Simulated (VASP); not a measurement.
Write the native input for VASP 6.6.1 that does the following.

```yaml
Task: single point
Functional: PBE
Potentials_or_basis: VASP PAW PBE potentials, release 64 (Pd)
Cutoff: 500 eV
k_mesh: 18 × 18 × 18
Occupations: gaussian, width 0.05 eV
Spin: non-collinear spin, zero start, spin-orbit coupling
Starting_moments: "[[0.0, 0.0, 0.0]] μB"
Dipole_correction: no
Further_INCAR_settings: ALGO = Normal; EDIFF = 1e-06; NBANDS = 21
```

The structure of Pd lies in POSCAR:

```
Pd
1.0
    0.0000000000      1.9465000000      1.9465000000
    1.9465000000      0.0000000000      1.9465000000
    1.9465000000      1.9465000000      0.0000000000
Pd
1
Direct
    0.0000000000      0.0000000000      0.0000000000
```

These files were run (other wordings do the same):

INCAR

```
SYSTEM = Pd
PREC = Accurate
ENCUT = 500
EDIFF = 1E-6
ISMEAR = 0
SIGMA = 0.05
LREAL = .False.
LASPH = .True.
NELM = 200
ALGO = Normal
ISIF = 2
LWAVE = .False.
LCHARG = .False.
MAGMOM = 0 0 0
LORBIT = 11
LSORBIT = .True.
GGA_COMPAT = .False.
LORBMOM = .True.
LMAXMIX = 4
GGA = PE
NBANDS = 21
```

KPOINTS

```
regular mesh
0
Gamma
  18 18 18
  0 0 0
```

Potentials or basis: VASP PAW PBE potentials, release 64 (Pd).

Launch:

```sh
$ cat potpaw_PBE.64/Pd/POTCAR > POTCAR
$ mpirun -np 1 vasp_ncl > vasp.out
```

Results of the run:

The pressure is 7.0 GPa and the net moment is 0.00 μB per cell. The valence electrons inside the program's atomic spheres are Pd 9.44.

Caveat: the cell stands under pressure.

Wall time 110 s on 1 thread of Intel(R) Xeon(R) Processor (Emerald Rapids), on a shared host, peak memory 0.22 GiB.
